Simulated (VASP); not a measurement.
Here is a VASP 6.6.1 calculation.

INCAR

```
SYSTEM = TaS2
ALGO = Normal
DIPOL = 0.5 0.5 0.638
EDIFF = 1E-6
ENCUT = 400
GGA = PS
GGA_COMPAT = .False.
IDIPOL = 3
ISIF = 2
ISMEAR = 0
IVDW = 13
LASPH = .True.
LCHARG = .False.
LDIPOL = .True.
LREAL = .False.
LWAVE = .False.
NBANDS = 18
NELM = 120
NELMDL = -8
PREC = Accurate
SIGMA = 0.04
```

File KPOINTS:

```
k-points
0
Gamma
  12 12 1
  0 0 0
```

POSCAR

```
TaS2
1.0
    3.2678453115      0.0000000000      0.0000000000
   -1.6339226558      2.8300370554      0.0000000000
    0.0000000000      0.0000000000     24.6800000000
S Ta
2 1
Direct
    0.6666666667      0.3333333333      0.5747766844
    0.6666666667      0.3333333333      0.7016073348
    0.3333333333      0.6666666667      0.6380589707
```

Potentials or basis: VASP PAW PBE potentials, release 64 (S, Ta_pv).

Launch:

```console
$ cat potpaw_PBE.64/S/POTCAR potpaw_PBE.64/Ta_pv/POTCAR > POTCAR
$ mpirun -np 1 vasp_std > vasp.out
```

Question: What does it give for the dispersion energy per atom?

Answer: -0.125 eV.

Question: What does it give for the largest force?

Answer: 0.082 eV/Å.

Forces in eV/Å, atoms in the order of the input:
```
S    0.000  0.000 -0.060
S    0.000  0.000 -0.022
Ta   0.000  0.000  0.082
```

Caveat: the PAW data sets were made with another functional, which shifts forces and pressure a little.

Cost: the PBEsol+D4 single point behind this (3 atoms in its input) needed 1.8 min of wall time on one MPI rank of AMD EPYC 7R13 (Zen 3). The host was shared with other jobs.
